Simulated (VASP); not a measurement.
# Al2O3 (R3m) in VASP: notebook

Al2O3 is run at these levels: PBEsol; tasks: single point.

Program: VASP 6.6.1. These are calculated values, not measurements. Logs are shortened: lines on timing, memory, paths and dates and some standing lists are left out, and cuts for length are marked.

### Step 1. The cell of the first run

Symmetry: R3m, No. 160, trigonal system. The conventional cell has a = 3.002 Å, b = 3.002 Å, c = 17.300 Å, α = 90.00°, β = 90.00°, γ = 120.00°. Al (site symmetry 3m) has 6 O at 1.96 to 1.98 Å within 2.6 Å. Within 2.3 Å of Al (site symmetry 3m) lie 5 O at 1.73 to 1.96 Å. O (site symmetry 3m) has 3 Al at 1.73 Å within 2.3 Å. O (site symmetry 3m) has 4 Al at 1.92 to 1.98 Å and 6 O at 2.56 to 2.61 Å within 2.7 Å. O (site symmetry 3m) has 4 Al at 1.96 Å and 6 O at 2.56 to 2.60 Å within 2.6 Å.

### Step 2. Single point, PBEsol

INCAR

```
SYSTEM = Al2O3
PREC = Accurate
ENCUT = 600
EDIFF = 1E-6
ISMEAR = 0
SIGMA = 0.01
LREAL = .FALSE.
LASPH = .TRUE.
NELM = 120
ALGO = Normal
ISIF = 2
LWAVE = .FALSE.
LCHARG = .TRUE.
GGA = PS
LELF = .TRUE.
LVHAR = .TRUE.
NBANDS = 20
GGA_COMPAT = .FALSE.
```

KPOINTS

```
regular mesh
0
G
  4 4 4
  0 0 0
```

POSCAR

```
Al2O3
1.0
    1.5008430000      0.8665120000      5.7667140000
   -1.5008430000      0.8665120000      5.7667140000
    0.0000000000     -1.7330250000      5.7667140000
Al O
2 3
Direct
    0.8070610000      0.8070610000      0.8070610000
    0.3067400000      0.3067400000      0.3067400000
    0.9718270000      0.9718270000      0.9718270000
    0.4178760000      0.4178760000      0.4178760000
    0.1934950000      0.1934950000      0.1934950000
```

Potentials or basis: VASP PAW PBE potentials, release 64 (Al, O).

On the command line:

```sh
$ cat potpaw_PBE.64/Al/POTCAR potpaw_PBE.64/O/POTCAR > POTCAR
$ mpirun -np 1 vasp_std > vasp.out
```

OUTCAR:

```text
SYSTEM = Al2O3
   PREC = Accurate
   ENCUT = 600
   EDIFF = 1E-6
   ISMEAR = 0
   LREAL = .FALSE.
   LASPH = .TRUE.
   NELM = 120
   ISIF = 2
   GGA = PS

 ion  position               nearest neighbor table
   1  0.807  0.807  0.807-   5 1.96   5 1.96   5 1.96   4 1.98   4 1.98   4 1.98   2 3.36   2 3.36
                             2 3.36
   2  0.307  0.307  0.307-   3 1.73   3 1.73   3 1.73   4 1.92   5 1.96   1 3.36   1 3.36   1 3.36

   3  0.972  0.972  0.972-   2 1.73   2 1.73   2 1.73
   4  0.418  0.418  0.418-   2 1.92   1 1.98   1 1.98   1 1.98
   5  0.193  0.193  0.193-   2 1.96   1 1.96   1 1.96   1 1.96

  LATTYP: Found a trigonal (rhomboedric) cell.
 ALAT       =     6.0214917682
 COS(alpha) =     0.8757511207

  Lattice vectors:

 A1 = (   1.5008430000,   0.8665120000,   5.7667140000)
 A2 = (  -1.5008430000,   0.8665120000,   5.7667140000)
 A3 = (   0.0000000000,  -1.7330250000,   5.7667140000)

Analysis of symmetry for initial positions (statically):
=====================================================================
 Subroutine PRICEL returns:
 Original cell was already a primitive cell.

 Routine SETGRP: Setting up the symmetry group for a
 trigonal (rhombohedral) supercell.

 Subroutine GETGRP returns: Found  6 space group operations
 (whereof  6 operations were pure point group operations)
 out of a pool of 12 trial point group operations.

The static configuration has the point symmetry C_3v.

Analysis of symmetry for dynamics (positions and initial velocities):
=====================================================================
 Subroutine PRICEL returns:
 Original cell was already a primitive cell.

 Routine SETGRP: Setting up the symmetry group for a
 trigonal (rhombohedral) supercell.

 Subroutine GETGRP returns: Found  6 space group operations
 (whereof  6 operations were pure point group operations)
 out of a pool of 12 trial point group operations.

The dynamic configuration has the point symmetry C_3v.

 Subroutine INISYM returns: Found  6 space group operations
 (whereof  6 operations are pure point group operations),
 and found     1 'primitive' translations

----------------------------------------------------------------------------------------

                                     Primitive cell

  volume of cell :      44.9976

  direct lattice vectors                    reciprocal lattice vectors
     1.500843000  0.866512000  5.766714000     0.333146105  0.192341944  0.057803005
    -1.500843000  0.866512000  5.766714000    -0.333146105  0.192341944  0.057803005
     0.000000000 -1.733025000  5.766714000     0.000000000 -0.384683888  0.057802972

  length of vectors
     6.021491768  6.021491768  6.021492008     0.389002491  0.389002491  0.389002413

  position of ions in fractional coordinates (direct lattice)
     0.807061000  0.807061000  0.807061000
     0.306740000  0.306740000  0.306740000
     0.971827000  0.971827000  0.971827000
     0.417876000  0.417876000  0.417876000
     0.193495000  0.193495000  0.193495000

  ion indices of the primitive-cell ions
   primitive index   ion index
                 1           1
                 2           2
                 3           3
                 4           4
                 5           5

----------------------------------------------------------------------------------------

 KPOINTS: regular mesh

Automatic generation of k-mesh.
 Grid dimensions read from file:
 generate k-points for:    4    4    4

 Generating k-lattice:

  Cartesian coordinates                     Fractional coordinates (reciprocal lattice)
     0.083286526  0.048085486  0.014450751     0.250000000  0.000000000  0.000000000
    -0.083286526  0.048085486  0.014450751     0.000000000  0.250000000  0.000000000
     0.000000000 -0.096170972  0.014450743     0.000000000  0.000000000  0.250000000

  Length of vectors
     0.097250623  0.097250623  0.097250603

  Shift w.r.t. Gamma in fractional coordinates (k-lattice)
     0.000000000  0.000000000  0.000000000

 Subroutine IBZKPT returns following result:
 ===========================================

 Found     13 irreducible k-points:

 Following reciprocal coordinates:
            Coordinates               Weight
  0.000000  0.000000  0.000000      1.000000
  0.250000  0.000000  0.000000      6.000000
  0.500000  0.000000  0.000000      3.000000
  0.250000  0.250000  0.000000      6.000000
  0.500000  0.250000  0.000000     12.000000
 -0.250000  0.250000  0.000000      6.000000
  0.500000  0.500000  0.000000      3.000000
  0.250000  0.250000  0.250000      2.000000
  0.500000  0.250000  0.250000      6.000000
 -0.250000  0.250000  0.250000      6.000000
  0.500000  0.500000  0.250000      6.000000
 -0.250000  0.500000  0.250000      6.000000
  0.500000  0.500000  0.500000      1.000000
   k-points           NKPTS =     13   k-points in BZ     NKDIM =     13   number of bands    NBANDS=     20
   number of dos      NEDOS =    301   number of ions     NIONS =      5
   total plane-waves  NPLWV = 110592
   dimension x,y,z NGX =    48 NGY =   48 NGZ =   48
   dimension x,y,z NGXF=    96 NGYF=   96 NGZF=   96
   ions per type =               2   3
   NGX,Y,Z   is equivalent  to a cutoff of  13.25, 13.25, 13.25 a.u.
   NGXF,Y,Z  is equivalent  to a cutoff of  26.50, 26.50, 26.50 a.u.
 SYSTEM =  Al2O3
   PREC   = accura    normal or accurate (medium, high low for compatibility)
   ISTART =      0    job   : 0-new  1-cont  2-samecut
   ICHARG =      2    charge: 1-file 2-atom 10-const
   ISPIN  =      1    spin polarized calculation?
   LNONCOLLINEAR =      F non collinear calculations
   LSORBIT =      F    spin-orbit coupling
   LASPH  =      T    aspherical Exc in radial PAW
   ENCUT  =  600.0 eV  44.10 Ry    6.64 a.u.  12.03 12.03 12.03*2*pi/ulx,y,z
   NELM   =    120;   NELMIN=  2; NELMDL= -5     # of ELM steps
   EDIFF  = 0.1E-05   stopping-criterion for ELM
   LREAL  =      F    real-space projection
   EDIFFG = 0.1E-04   stopping-criterion for IOM
   NSW    =      0    number of steps for IOM
   IBRION =     -1    ionic relax: 0-MD 1-quasi-New 2-CG
   NFREE  =      0    steps in history (QN), initial steepest desc. (CG)
   ISIF   =      2    stress and relaxation
   ISYM   =      2    0-nonsym 1-usesym 2-fastsym
   POTIM  = 0.5000    time-step for ionic-motion
   TEBEG  =    0.0;   TEEND  =   0.0 temperature during run
   PSTRESS=    0.0 pullay stress
   NELECT =      24.0000    total number of electrons
   NUPDOWN=      -1.0000    fix difference up-down
   EMIN   =  10.00;   EMAX   =-10.00  energy-range for DOS
   EFERMI =   0.00;   METHOD = LEGACY
   ISMEAR =     0;   SIGMA  =   0.01  broadening in eV -4-tet -1-fermi 0-gaus
   EFERMI_NEDOS =   21; number of points for ismear=-14 and -15
   IALGO  =     38    algorithm
   IMIX   =      4    mixing-type and parameters
     AMIX     =   0.40;   BMIX     =  1.00
     AMIX_MAG =   1.60;   BMIX_MAG =  1.00
  volume/ion in A,a.u.               =       9.00        60.73
  Fermi-wavevector in a.u.,A,eV,Ry     =   1.327645  2.508886 23.982196  1.762642
  Thomas-Fermi vector in A             =   2.456942
   LORBIT       =      0    0 simple, 1 ext, 2 COOP (PROOUT), +10 PAW based schemes
   GGA     = PS    functional components
   LHFCALC =     F    Hartree Fock is set to
   AEXX    =    0.0000 exact exchange contribution
   IVDW    =     0    specifies the selected vdW correction
   LEPSILON=     F    determine dielectric tensor
   LRPA    =     F    only Hartree local field effects (RPA)
 non-spin polarized calculation
 Gauss-broadening in eV      SIGMA  =   0.01
  energy-cutoff  :      600.00
  volume of cell :       45.00
 maximum number of plane-waves:      1522
   NGX = 23   NGY = 23   NGZ = 23

 number of electron      24.0000000 magnetization

 Free energy of the ion-electron system (eV)
  ---------------------------------------------------
  ext. energy  EPLUGINS =         0.00000000
  ---------------------------------------------------
  free energy    TOTEN  =       -38.78296661 eV

  energy without entropy =      -38.78296661  energy(sigma->0) =      -38.78296661

 E-fermi :   6.2817     XC(G=0): -11.6116

 val. band max:        6.2329048288   @ k =   0.0000   0.0000   0.0000
 cond. band min:      10.4153377645   @ k =   0.0000   0.0000   0.0000
 fundamental gap:      4.1824329356
 Fermi energy:         6.2816548448

 k-point     1 :       0.0000    0.0000    0.0000
  band No.  band energies     occupation
      1     -13.5766      2.00000
      2     -11.7927      2.00000
      3     -10.6326      2.00000
      4       1.1545      2.00000
      5       1.7124      2.00000
      6       2.3267      2.00000
[... 12 lines left out ...]
     19      20.0868      0.00000
     20      20.0868      0.00000

 k-point     2 :       0.2500    0.0000    0.0000
  band No.  band energies     occupation
      1     -12.9797      2.00000
      2     -11.4643      2.00000
      3     -10.4398      2.00000
      4      -0.1095      2.00000
      5       1.1027      2.00000
      6       2.0069      2.00000
[... 12 lines left out ...]
     19      20.3154      0.00000
     20      20.3674      0.00000

 k-point     3 :       0.5000    0.0000    0.0000
  band No.  band energies     occupation
      1     -12.2133      2.00000
      2     -10.9734      2.00000
      3     -10.4829      2.00000
      4      -1.2740      2.00000
      5       0.3975      2.00000
      6       1.0088      2.00000
[... 12 lines left out ...]
     19      20.3990      0.00000
     20      20.9982      0.00000

 k-point     4 :       0.2500    0.2500    0.0000
  band No.  band energies     occupation
      1     -12.9510      2.00000
      2     -11.5550      2.00000
      3     -10.3739      2.00000
      4      -0.0527      2.00000
      5       0.9932      2.00000
      6       1.8962      2.00000
[... 12 lines left out ...]
     19      19.9411      0.00000
     20      20.1035      0.00000

 k-point     5 :       0.5000    0.2500    0.0000
  band No.  band energies     occupation
      1     -12.2277      2.00000
      2     -11.0271      2.00000
      3     -10.4213      2.00000
      4      -0.6300      2.00000
      5       0.2598      2.00000
      6       0.9962      2.00000
[... 12 lines left out ...]
     19      19.5523      0.00000
     20      20.6332      0.00000

 k-point     6 :      -0.2500    0.2500    0.0000
  band No.  band energies     occupation
      1     -12.2464      2.00000
      2     -10.9968      2.00000
      3     -10.4234      2.00000
      4      -0.6292      2.00000
      5       0.1272      2.00000
      6       0.8447      2.00000
[... 12 lines left out ...]
     19      19.6423      0.00000
     20      20.4518      0.00000

 k-point     7 :       0.5000    0.5000    0.0000
  band No.  band energies     occupation
      1     -12.1943      2.00000
      2     -10.9953      2.00000
      3     -10.4894      2.00000
      4      -1.1705      2.00000
      5       0.0663      2.00000
      6       1.2050      2.00000
[... 12 lines left out ...]
     19      19.5166      0.00000
     20      21.4520      0.00000

 k-point     8 :       0.2500    0.2500    0.2500
  band No.  band energies     occupation
      1     -13.4686      2.00000
      2     -12.1301      2.00000
      3     -10.3677      2.00000
      4       0.4448      2.00000
      5       2.3192      2.00000
      6       2.3192      2.00000
[... 12 lines left out ...]
     19      20.0956      0.00000
     20      20.2152      0.00000

 k-point     9 :       0.5000    0.2500    0.2500
  band No.  band energies     occupation
      1     -12.8685      2.00000
      2     -11.7555      2.00000
      3     -10.2532      2.00000
      4       0.1767      2.00000
      5       1.0385      2.00000
      6       1.9879      2.00000
[... 12 lines left out ...]
     19      20.3585      0.00000
     20      20.5757      0.00000

 k-point    10 :      -0.2500    0.2500    0.2500
  band No.  band energies     occupation
      1     -12.2039      2.00000
      2     -10.9841      2.00000
      3     -10.4864      2.00000
      4      -1.2091      2.00000
      5       0.1056      2.00000
      6       1.3316      2.00000
[... 12 lines left out ...]
     19      19.9783      0.00000
     20      21.1953      0.00000

 k-point    11 :       0.5000    0.5000    0.2500
  band No.  band energies     occupation
      1     -12.8288      2.00000
      2     -11.8386      2.00000
      3     -10.2061      2.00000
      4       0.2900      2.00000
      5       0.8855      2.00000
      6       1.7394      2.00000
[... 12 lines left out ...]
     19      20.0813      0.00000
     20      20.2265      0.00000

 k-point    12 :      -0.2500    0.5000    0.2500
  band No.  band energies     occupation
      1     -12.2080      2.00000
      2     -11.0580      2.00000
      3     -10.4194      2.00000
      4      -0.6420      2.00000
      5       0.6153      2.00000
      6       0.8108      2.00000
[... 12 lines left out ...]
     19      19.9512      0.00000
     20      20.7851      0.00000

 k-point    13 :       0.5000    0.5000    0.5000
  band No.  band energies     occupation
      1     -13.3151      2.00000
      2     -12.4472      2.00000
      3     -10.1678      2.00000
      4       0.0959      2.00000
      5       2.3119      2.00000
      6       2.3119      2.00000
[... 12 lines left out ...]
     19      20.2033      0.00000
     20      20.5480      0.00000

------------------------ aborting loop because EDIFF is reached ----------------------------------------

  FORCE on cell =-STRESS in cart. coord.  units (eV):
  Direction    XX          YY          ZZ          XY          YZ          ZX
  --------------------------------------------------------------------------------------
  -------------------------------------------------------------------------------------
  Total        0.9025372      0.9025377      0.2921753      0.0000000     -0.0000000      0.0000000
  in kB       32.1355720     32.1355885     10.4031394      0.0000000     -0.0000006      0.0000000
  external PRESSURE =      24.8914333 kB  Pullay stress =       0.0000000 kB

 VOLUME and BASIS-vectors are now :
 -----------------------------------------------------------------------------
  energy-cutoff  :      600.00
  volume of cell :       45.00
      direct lattice vectors                 reciprocal lattice vectors
     1.500843000  0.866512000  5.766714000     0.333146105  0.192341944  0.057803005
    -1.500843000  0.866512000  5.766714000    -0.333146105  0.192341944  0.057803005
     0.000000000 -1.733025000  5.766714000     0.000000000 -0.384683888  0.057802972

 POSITION                                       TOTAL-FORCE (eV/Angst)
 -----------------------------------------------------------------------------------
      0.00000     -0.00000     13.96227         0.000000      0.000000     -0.018552
      0.00000     -0.00000      5.30665         0.000000      0.000000     -0.000541
      0.00000     -0.00000     16.81275         0.000000      0.000000     -0.011686
      0.00000     -0.00000      7.22931         0.000000      0.000000     -0.023074
      0.00000     -0.00000      3.34749         0.000000     -0.000000      0.053852
 -----------------------------------------------------------------------------------
    total drift:                               -0.000000      0.000029      0.000018

  FREE ENERGIE OF THE ION-ELECTRON SYSTEM (eV)
  ---------------------------------------------------
  free  energy   TOTEN  =       -38.7829666074 eV

  energy  without entropy=      -38.7829666074  energy(sigma->0) =      -38.78296661
```

Wall time 44 s (1 thread of Intel Xeon 8259CL, shared host); peak memory 0.3 GiB.

Results:

```yaml
Free_energy: -38.7830 eV
Pressure: 2.5 GPa
Largest_force: 0.054 eV/Å
Band_gap_on_the_k_mesh: 4.18 eV
```

Forces in eV/Å, atoms in the order of the input:
```
Al   0.000  0.000 -0.019
Al   0.000  0.000 -0.001
O    0.000  0.000 -0.012
O    0.000  0.000 -0.023
O    0.000  0.000  0.054
```

Stress tensor (GPa, compression positive):
```
3.21 0.00 0.00
0.00 3.21 0.00
0.00 0.00 1.04
```

Caveat: the k points lie up to 0.61 Å⁻¹ apart; the PAW data sets were made with another functional, which shifts forces and pressure a little.

[end of part 1 of 2]
